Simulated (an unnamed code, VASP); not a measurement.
# Al2Cu: VASP beside the unnamed code

The input INCAR:

```
SYSTEM = Al2Cu
PREC = Accurate
ENCUT = 600
EDIFF = 1E-6
ISMEAR = 1
SIGMA = 0.15
LREAL = .False.
LASPH = .True.
NELM = 120
ALGO = Normal
ISIF = 2
LWAVE = .False.
LCHARG = .False.
GGA = PS
NBANDS = 16
GGA_COMPAT = .False.
```

The input KPOINTS:

```
Automatic mesh
0
Gamma
  14 14 18
  0 0 0
```

The input POSCAR:

```
Al2Cu
1.0
    3.7421649547      0.0000000000      0.0000000000
    0.0000000000      3.7421649547      0.0000000000
    0.0000000000      0.0000000000      3.3904501551
Al Cu
2 1
Direct
    0.5000000000      0.0000000000      0.5000000000
    0.0000000000      0.5000000000      0.5000000000
    0.0000000000      0.0000000000      0.0000000000
```

Input for the unnamed code:

```yaml
crystal:
  lattice:
    - [3.7421649547, 0.0, 0.0]
    - [0.0, 3.7421649547, 0.0]
    - [0.0, 0.0, 3.3904501551]
  atoms:
    - { symbol: Al, position: [0.5, 0.0, 0.5] }
    - { symbol: Al, position: [0.0, 0.5, 0.5] }
    - { symbol: Cu, position: [0.0, 0.0, 0.0] }
basis:
  ecutwfc: 420
kpoints:
  mp_grid: { grid: [14, 14, 18] }
hamiltonian:
  xc: pbesol
scf:
  occupations: { method: cold, width: 0.01 }
output:
  forces: true
  eigenvalues: true
  stress: true
```

Alike in both runs: task single point; functional PBEsol; k mesh 14 × 14 × 18; no spin polarisation.

|  | VASP | unnamed code |
| --- | --- | --- |
| version | VASP 6.6.1 | unnamed code |
| potentials or method | VASP PAW PBE potentials, release 64 (Al, Cu) | scalar-relativistic, plane waves, PAW |
| plane-wave cutoff (eV) | 600 | 420 |
| occupations | methfessel-paxton of order 1, width 0.15 eV | cold, width 0.01 eV |
| valence electrons in the cell | 17 | 25 |

|  | VASP | unnamed code | unnamed code less VASP |
| --- | --- | --- | --- |
| gap on the k mesh at the Fermi level (eV) | none | none | - |
| pressure (GPa) | 3.7 | 3.5 | -0.21 |
| traceless stress, the component that is largest in VASP (GPa) | -9.41 | -9.38 | +0.029 |

VASP's potentials were made for PBE, not for PBEsol. A gap of «none» marks a metal or a gap that the smearing closes. VASP's potentials hold 17 valence electrons a cell and the unnamed code's 25, so a difference there can come from the potentials and not from the codes.

How long it took:

|  | VASP | unnamed code |
| --- | --- | --- |
| wall time | not given | 15 s |
| run on | 1 core | 1 thread |
| processor | Intel Xeon | Arm Neoverse V2 |
| launch command | `mpirun -np 1 vasp_std > vasp.out` | `dft run input.yaml --threads 1 --pin off --max-ram 2560MiB --backend cpu --events-out ev --progress --plain --runs-dir out` |

Each run was timed once on a host shared with other jobs, which can slow it. A time includes anything else that the run computed. The unnamed code was a development build. These times show the scale of the cost.
